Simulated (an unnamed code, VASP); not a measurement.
## Two plane-wave programs on InP

The input INCAR:

```
SYSTEM = InP
PREC = Accurate ; ENCUT = 520
EDIFF = 1E-6 ; ISMEAR = 0
SIGMA = 0.02 ; LREAL = .False.
LASPH = .True. ; NELM = 80
ALGO = Normal ; ISIF = 2
LWAVE = .False. ; LCHARG = .False.
NBANDS = 16
```

File KPOINTS:

```
regular mesh
0
Gamma
  10 10 10
  0 0 0
```

POSCAR

```
InP
1.0
    0.0000000000      2.8539622362      2.8539622362
    2.8539622362      0.0000000000      2.8539622362
    2.8539622362      2.8539622362      0.0000000000
In P
1 1
Direct
    0.0000000000      0.0000000000      0.0000000000
    0.7500000000      0.7500000000      0.7500000000
```

Input for the unnamed code:

```yaml
crystal:
  lattice:
    - [0.0, 2.8539622362, 2.8539622362]
    - [2.8539622362, 0.0, 2.8539622362]
    - [2.8539622362, 2.8539622362, 0.0]
  atoms:
    - { symbol: In, position: [0.0, 0.0, 0.0] }
    - { symbol: P, position: [0.75, 0.75, 0.75] }
basis:
  ecutwfc: 420
kpoints:
  mp_grid: { grid: [10, 10, 10] }
hamiltonian:
  xc: lda
  pseudopotentials: { kind: paw, paw: { folder: soft_1 } }
scf:
  occupations: { method: gaussian, width: 0.02 }
output:
  forces: true
  stress: true
  eigenvalues: true
  write_density: true
  write_potential: true
  elf: true
  volumetric_format: npy
```

Alike in both runs: task single point; functional LDA; k mesh 10 × 10 × 10; occupations gaussian, width 0.02 eV; no spin polarisation.

|  | VASP | unnamed code |
| --- | --- | --- |
| version | VASP 6.6.1 | unnamed code |
| potentials or method | VASP PAW LDA potentials, release 64 (In_d, P), cutoff 520 eV | scalar-relativistic, plane waves, PAW |
| valence electrons in the cell | 18 | 18 |

VASP gave:

```
gap on the k mesh at the Fermi level (eV) : 0.94
least direct gap on the mesh (eV)         : 0.94
pressure (GPa)                            : 5.1
```

**Question.** Which values does the unnamed code return?

**Answer.** gap on the k mesh at the Fermi level (eV): 0.91; least direct gap on the mesh (eV): 0.91; pressure (GPa): 5.1.

LDA's correlation is that of Perdew and Zunger in VASP and of Perdew and Wang (1992) in the unnamed code.

Cost of the runs:

- unnamed code: 1.5 s of wall time on 4 threads of an Intel Xeon Platinum 8375C (Ice Lake), started by `dft run input.yaml --threads 4 --pin off --max-ram 10240MiB --backend cpu --events-out ev --progress --plain --runs-dir out`.

Each run was timed once on a host shared with other jobs, which can slow it. A time includes anything else that the run computed. The unnamed code was a development build. These times show the scale of the cost.
